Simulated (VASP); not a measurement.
# Sr (I4/mmm) in VASP: notebook, part 2 of 2

VASP 6.6.1. Earlier steps stand in the parts before.

## 3. Single point, LDA (strain +0.000 along x and y, +0.030 along z)

INCAR

```
ALGO = Fast
EDIFF = 1E-6
ENCUT = 520
ISIF = 2
ISMEAR = 0
LASPH = T
LCHARG = F
LREAL = F
LWAVE = F
NBANDS = 11
NELM = 100
PREC = Accurate
SIGMA = 0.15
```

KPOINTS

```
k-points
0
Gamma
  14 14 14
```

POSCAR

```
Sr
1.0
   -2.4250000000      2.4250000000      2.4977500000
    2.4250000000     -2.4250000000      2.4977500000
    2.4250000000      2.4250000000     -2.4977500000
Sr
1
Direct
    0.0000000000      0.0000000000      0.0000000000
```

Potentials or basis: VASP PAW LDA potentials, release 64 (Sr_sv).

Started as:

```
> cat potpaw_LDA.64/Sr_sv/POTCAR > POTCAR
> mpirun -np 1 vasp_std > vasp.out
```

OUTCAR:

```text
EDIFF = 1E-6
   ENCUT = 520
   ISIF = 2
   ISMEAR = 0
   LASPH = T
   LREAL = F
   NELM = 100
   PREC = Accurate

 ion  position               nearest neighbor table
   1  0.000  0.000  0.000-

  LATTYP: Found a body centered tetragonal cell.
 ALAT       =     4.8500000000
 C/A-ratio  =     1.0300000000

  Lattice vectors:

 A1 = (  -2.4250000000,   2.4250000000,   2.4977500000)
 A2 = (   2.4250000000,  -2.4250000000,   2.4977500000)
 A3 = (   2.4250000000,   2.4250000000,  -2.4977500000)

Analysis of symmetry for initial positions (statically):
=====================================================================
 Subroutine PRICEL returns:
 Original cell was already a primitive cell.

 Routine SETGRP: Setting up the symmetry group for a
 body centered tetragonal supercell.

 Subroutine GETGRP returns: Found 16 space group operations
 (whereof 16 operations were pure point group operations)
 out of a pool of 16 trial point group operations.

The static configuration has the point symmetry D_4h.

Analysis of symmetry for dynamics (positions and initial velocities):
=====================================================================
 Subroutine PRICEL returns:
 Original cell was already a primitive cell.

 Routine SETGRP: Setting up the symmetry group for a
 body centered tetragonal supercell.

 Subroutine GETGRP returns: Found 16 space group operations
 (whereof 16 operations were pure point group operations)
 out of a pool of 16 trial point group operations.

The dynamic configuration has the point symmetry D_4h.

 Subroutine INISYM returns: Found 16 space group operations
 (whereof 16 operations are pure point group operations),
 and found     1 'primitive' translations

----------------------------------------------------------------------------------------

                                     Primitive cell

  volume of cell :      58.7533
[... 112 lines left out ...]
   GGA     = CA    functional components
   LHFCALC =     F    Hartree Fock is set to
   AEXX    =    0.0000 exact exchange contribution
   IVDW    =     0    specifies the selected vdW correction
   LEPSILON=     F    determine dielectric tensor
   LRPA    =     F    only Hartree local field effects (RPA)
 non-spin polarized calculation
 RMM-DIIS sequential band-by-band and
 Gauss-broadening in eV      SIGMA  =   0.15
  energy-cutoff  :      520.00
  volume of cell :       58.75
 maximum number of plane-waves:      1603
   NGX = 15   NGY = 15   NGZ = 15

 number of electron      10.0000000 magnetization

 Free energy of the ion-electron system (eV)
  ---------------------------------------------------
  ext. energy  EPLUGINS =         0.00000000
  ---------------------------------------------------
  free energy    TOTEN  =        -1.82411383 eV

  energy without entropy =       -1.80989031  energy(sigma->0) =       -1.81700207

 E-fermi :   1.2234     XC(G=0):  -7.3523

 val. band max:        1.2229756029   @ k =  -0.2857   0.5000   0.2857
 cond. band min:       1.2247736433   @ k =  -0.4286  -0.4286   0.2857
 fundamental gap:      0.0017980404
 Fermi energy:         1.2234315866

 k-point     1 :       0.0000    0.0000    0.0000
  band No.  band energies     occupation
      1     -35.3882      2.00000
      2     -17.3796      2.00000
      3     -17.3796      2.00000
      4     -17.3778      2.00000
      5      -2.3502      2.00000
      6       3.3315      0.00000
      7       3.3315      0.00000
      8       3.4860      0.00000
      9       4.5363      0.00000
     10       4.7522      0.00000
     11       8.9647      0.00000
[... 309 lines left out ...]
 k-point    24 :       0.2857    0.1429    0.0000
  band No.  band energies     occupation
      1     -35.3783      2.00000
      2     -17.5070      2.00000
      3     -17.4292      2.00000
      4     -17.3874      2.00000
      5      -0.3980      2.00000
      6       1.9000      0.00000
      7       2.4191      0.00000
      8       4.3520      0.00000
      9       4.8395      0.00000
     10       5.3816      0.00000
     11       6.8649      0.00000

 [... further k-points ...]

------------------------ aborting loop because EDIFF is reached ----------------------------------------

  FORCE on cell =-STRESS in cart. coord.  units (eV):
  Direction    XX          YY          ZZ          XY          YZ          ZX
  --------------------------------------------------------------------------------------
  -------------------------------------------------------------------------------------
  Total       -0.7342509     -0.7342509     -0.7376099      0.0000000     -0.0000000      0.0000000
  in kB      -20.0227004    -20.0227004    -20.1142979      0.0000000     -0.0000000      0.0000000
  external PRESSURE =     -20.0532329 kB  Pullay stress =       0.0000000 kB

 VOLUME and BASIS-vectors are now :
 -----------------------------------------------------------------------------
  energy-cutoff  :      520.00
  volume of cell :       58.75
      direct lattice vectors                 reciprocal lattice vectors
    -2.425000000  2.425000000  2.497750000     0.000000000  0.206185567  0.200180162
     2.425000000 -2.425000000  2.497750000     0.206185567  0.000000000  0.200180162
     2.425000000  2.425000000 -2.497750000     0.206185567  0.206185567  0.000000000

 POSITION                                       TOTAL-FORCE (eV/Angst)
 -----------------------------------------------------------------------------------
      0.00000      0.00000      0.00000         0.000000      0.000000      0.000000
 -----------------------------------------------------------------------------------
    total drift:                                0.000000      0.000000     -0.000000

  FREE ENERGIE OF THE ION-ELECTRON SYSTEM (eV)
  ---------------------------------------------------
  free  energy   TOTEN  =        -1.8241138289 eV

  energy  without entropy=       -1.8098903140  energy(sigma->0) =       -1.81700207
```

OSZICAR:

```text
N       E                     dE             d eps       ncg     rms          rms(c)
DAV:   1     0.368041601865E+02    0.36804E+02   -0.46866E+03  5376   0.775E+02
DAV:   2    -0.725552352820E-01   -0.36877E+02   -0.36279E+02  6276   0.155E+02
DAV:   3    -0.175224369679E+01   -0.16797E+01   -0.16571E+01  8037   0.240E+01
DAV:   4    -0.182192801236E+01   -0.69684E-01   -0.69521E-01  7043   0.464E+00
DAV:   5    -0.182367816108E+01   -0.17501E-02   -0.17500E-02  7848   0.562E-01    0.103E+01
RMM:   6    -0.182392266449E+01   -0.24450E-03   -0.60665E-03  5662   0.966E-01    0.573E+00
RMM:   7    -0.182388104211E+01    0.41622E-04   -0.11284E-02  6059   0.135E+00    0.296E-01
RMM:   8    -0.182399459148E+01   -0.11355E-03   -0.33222E-03  7339   0.411E-01    0.615E-02
RMM:   9    -0.182408942718E+01   -0.94836E-04   -0.71670E-04  8556   0.122E-01    0.579E-02
RMM:  10    -0.182410777646E+01   -0.18349E-04   -0.10056E-04  8153   0.590E-02    0.846E-02
RMM:  11    -0.182411309611E+01   -0.53196E-05   -0.38653E-05  8493   0.310E-02    0.108E-02
RMM:  12    -0.182411382893E+01   -0.73281E-06   -0.61585E-06  7023   0.109E-02
   1 F= -.18241138E+01 E0= -.18170021E+01  d E =-.142235E-01
```

stdout:

```text
POSCAR found type information on POSCAR Sr
 POSCAR found :  1 types and       1 ions
 scaLAPACK will be used
 LDA part: xc-table for (Slater(with rela. corr.)+CA(PZ))
 , standard interpolation
 POSCAR, INCAR and KPOINTS ok, starting setup
 FFT: planning ... GRIDC
 FFT: planning ... GRID_SOFT
 FFT: planning ... GRID
 WAVECAR not read
 entering main loop
WARNING in EDDRMM: call to ZHEGV failed, returncode =   8  4      7
WARNING in EDDRMM: call to ZHEGV failed, returncode =   6  3      9
```

Wall time 80 s (1 thread of Intel Xeon Platinum 8488C (Sapphire Rapids), shared host); peak memory 0.27 GiB.

Results:

| Item | Value |
| --- | --- |
| Free energy | -1.8241 eV |
| Pressure | -2.0 GPa |
| Band gap on the k mesh | zero (bands 5 and 6 overlap by 0.28 eV) |

Levels at points of the mesh, in eV from the Fermi level:
```csv
k point,band 1,band 2,band 3,band 4,band 5,band 6,band 7,band 8,band 9,band 10
"(0.00, 0.00, 0.00)",-36.61,-18.60,-18.60,-18.60,-3.57,2.11,2.11,2.26,3.31,3.53
"(0.50, 0.00, 0.00)",-36.60,-18.76,-18.66,-18.60,-1.05,0.16,1.17,3.12,3.83,4.94
"(0.50, 0.50, 0.00)",-36.60,-18.76,-18.66,-18.61,-0.99,0.24,1.00,3.31,3.91,4.98
"(0.50, 0.50, 0.50)",-36.59,-18.72,-18.72,-18.72,-0.12,-0.06,3.10,3.48,3.48,4.60
```

Caveat: the cell differs from its parent crystal (strain +0.000 along x and y, +0.030 along z).

## 4. Single point, LDA (strain +0.015 along x and y, +0.000 along z)

INCAR

```
SYSTEM = Sr
PREC = Accurate
ENCUT = 520
EDIFF = 1E-7
ISMEAR = 0
SIGMA = 0.15
LREAL = .FALSE.
LASPH = .TRUE.
NELM = 80
ALGO = Fast
ISIF = 2
LWAVE = .FALSE.
LCHARG = .TRUE.
GGA = CA
LELF = .TRUE.
LVHAR = .TRUE.
NBANDS = 11
```

KPOINTS

```
regular mesh
0
G
  14 14 14
  0 0 0
```

POSCAR

```
Sr
1.0
   -2.4613750000      2.4613750000      2.4250000000
    2.4613750000     -2.4613750000      2.4250000000
    2.4613750000      2.4613750000     -2.4250000000
Sr
1
Direct
    0.0000000000      0.0000000000      0.0000000000
```

Potentials or basis: VASP PAW LDA potentials, release 64 (Sr_sv).

Started as:

```
> cat potpaw_LDA.64/Sr_sv/POTCAR > POTCAR
> mpirun -np 1 vasp_std > vasp.out
```

OUTCAR:

```text
SYSTEM = Sr
   PREC = Accurate
   ENCUT = 520
   EDIFF = 1E-7
   ISMEAR = 0
   LREAL = .FALSE.
   LASPH = .TRUE.
   NELM = 80
   ISIF = 2
   GGA = CA

 ion  position               nearest neighbor table
   1  0.000  0.000  0.000-

  LATTYP: Found a body centered tetragonal cell.
 ALAT       =     4.9227500000
 C/A-ratio  =     0.9852216749

  Lattice vectors:

 A1 = (  -2.4613750000,   2.4613750000,   2.4250000000)
 A2 = (   2.4613750000,  -2.4613750000,   2.4250000000)
 A3 = (   2.4613750000,   2.4613750000,  -2.4250000000)
[... 516 lines left out ...]

 [... further k-points ...]

------------------------ aborting loop because EDIFF is reached ----------------------------------------

  FORCE on cell =-STRESS in cart. coord.  units (eV):
  Direction    XX          YY          ZZ          XY          YZ          ZX
  --------------------------------------------------------------------------------------
  -------------------------------------------------------------------------------------
  Total       -0.7397239     -0.7397239     -0.7341550      0.0000000     -0.0000000      0.0000000
  in kB      -20.1675394    -20.1675394    -20.0157130      0.0000000     -0.0000000      0.0000000
  external PRESSURE =     -20.1169306 kB  Pullay stress =       0.0000000 kB

 VOLUME and BASIS-vectors are now :
 -----------------------------------------------------------------------------
  energy-cutoff  :      520.00
  volume of cell :       58.77
      direct lattice vectors                 reciprocal lattice vectors
    -2.461375000  2.461375000  2.425000000     0.000000000  0.203138490  0.206185567
     2.461375000 -2.461375000  2.425000000     0.203138490  0.000000000  0.206185567
     2.461375000  2.461375000 -2.425000000     0.203138490  0.203138490  0.000000000

 POSITION                                       TOTAL-FORCE (eV/Angst)
 -----------------------------------------------------------------------------------
      0.00000      0.00000      0.00000        -0.000000      0.000000      0.000000
 -----------------------------------------------------------------------------------
    total drift:                               -0.000000      0.000000     -0.000000

  FREE ENERGIE OF THE ION-ELECTRON SYSTEM (eV)
  ---------------------------------------------------
  free  energy   TOTEN  =        -1.8239715090 eV

  energy  without entropy=       -1.8098001835  energy(sigma->0) =       -1.81688585
```

Run time: 2.8 min. Hardware: 1 thread of Intel Xeon Platinum 8488C (Sapphire Rapids), shared host; peak memory 0.27 GiB.

Results:

```yaml
Free_energy: -1.8240 eV
Pressure: -2.0 GPa
Band_gap_on_the_k_mesh: zero (bands 5 and 6 overlap by 0.31 eV)
```

Caveat: the cell differs from its parent crystal (strain +0.015 along x and y, +0.000 along z).

## 5. Overview

| cell | further INCAR settings | gap on the mesh (eV) | pressure (GPa) |
| --- | --- | --- | --- |
| a = 4.221 Å, angles 109.9, 109.9, 108.7°, 1 atom | ALGO = Fast; EDIFF = 1e-06; NBANDS = 11 | none | -1.9 |
| a = 4.243 Å, angles 110.3, 110.3, 107.9°, 1 atom | ALGO = Fast; EDIFF = 1e-06; NBANDS = 11 | none | -2.0 |
| a = 4.242 Å, angles 109.1, 109.1, 110.3°, 1 atom | ALGO = Fast; EDIFF = 1e-07; NBANDS = 11 | none | -2.0 |

Alike in all rows: task single point; level LDA; potentials or basis VASP PAW LDA potentials, release 64 (Sr_sv); no spin polarisation; k mesh 14 × 14 × 14; cutoff (eV) 520; smearing gaussian 0.15 eV.

Total energies depend on the potentials used, so only differences within one code and one set of settings carry meaning.

The gap in the log of VASP goes by the Fermi energy; the results here count the filled bands.